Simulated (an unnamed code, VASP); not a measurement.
# HgTe in VASP and in the unnamed code

INCAR

```
PREC = Accurate
ENCUT = 600
EDIFF = 1E-6
ISMEAR = 0
SIGMA = 0.02
LREAL = False
LASPH = True
NELM = 80
ALGO = Normal
ISIF = 3
LWAVE = False
LCHARG = False
GGA = PS
IBRION = 2
NSW = 80
EDIFFG = -0.01
```

Contents of KPOINTS:

```
regular mesh
0
Gamma
  3 3 2
```

Contents of POSCAR:

```
HgTe
1.0
    4.6554375016      0.0000000000      0.0000000000
   -2.3277187508      4.0317271421      0.0000000000
    0.0000000000      0.0000000000     10.4231886400
Hg Te
3 3
Direct
    0.3161415300      0.3161415300      0.0000000000
    0.0000000000      0.6838584700      0.6666666667
    0.6838584700      0.0000000000      0.3333333333
    0.4855709500      0.4855709500      0.5000000000
    0.0000000000      0.5144290500      0.1666666667
    0.5144290500      0.0000000000      0.8333333333
```

Input for the unnamed code:

```yaml
crystal:
  lattice:
    - [4.6554375016, 0.0, 0.0]
    - [-2.3277187508, 4.0317271421, 0.0]
    - [0.0, 0.0, 10.42318864]
  atoms:
    - { symbol: Hg, position: [0.31614153, 0.31614153, 0.0] }
    - { symbol: Hg, position: [0.0, 0.68385847, 0.6666666667] }
    - { symbol: Hg, position: [0.68385847, 0.0, 0.3333333333] }
    - { symbol: Te, position: [0.48557095, 0.48557095, 0.5] }
    - { symbol: Te, position: [0.0, 0.51442905, 0.1666666667] }
    - { symbol: Te, position: [0.51442905, 0.0, 0.8333333333] }
basis:
  ecutwfc: 420
kpoints:
  mp_grid: { grid: [3, 3, 2] }
hamiltonian:
  xc: pbesol
scf:
  occupations: { method: gaussian, width: 0.02 }
output:
  forces: true
  stress: true
  eigenvalues: true
relax:
  adjacent_minimum: "off"
  f_tol: 0.01
  max_steps: 60
  cell: { stress_tol: 0.05 }
```

Alike in both runs: task relaxation of cell and atoms; functional PBEsol; k mesh 3 × 3 × 2; occupations gaussian, width 0.02 eV; no spin polarisation.

```csv
,VASP,unnamed code
version,VASP 6.6.1,unnamed code
potentials or method,"VASP PAW PBE potentials, release 64 (Hg, Te)","scalar-relativistic, plane waves, PAW"
plane-wave cutoff (eV),600,420
valence electrons in the cell,54,108
```

The unnamed code gave:

- gap on the k mesh at the Fermi level, each at its own relaxed structure (eV): 0.40
- relaxed volume (Å³/atom): 30.26
- relaxed length of the cell vector where the two differ most in proportion (Å): 4.612

Task: Estimate VASP's values.

Result: gap on the k mesh at the Fermi level, each at its own relaxed structure (eV): 0.36; relaxed volume (Å³/atom): 30.25; relaxed length of the cell vector where the two differ most in proportion (Å): 4.611.

VASP's potentials were made for PBE, not for PBEsol. VASP's potentials hold 54 valence electrons a cell and the unnamed code's 108, so a difference there can come from the potentials and not from the codes.

The k mesh is coarse, so the values compare programs but aren't converged. Neither program's run includes spin-orbit coupling.

Cost of the runs:

|  | VASP | unnamed code |
| --- | --- | --- |
| wall time | not given | 20 s |
| run on | 1 core | 1 thread |
| processor | AMD EPYC 7R13 (Zen 3) | Intel Xeon 6975P-C (Granite Rapids) |
| launch command | `mpirun -np 1 vasp_std > vasp.out` | `dft run input.yaml --threads 1 --pin off --max-ram 2560MiB --backend cpu --events-out ev --progress --plain --runs-dir out` |

Each time is that of a single run on a host shared with other jobs, which can slow it. The unnamed code's time covers its whole relaxation, of 7 steps. The unnamed code was a development build. These times show the scale of the cost.
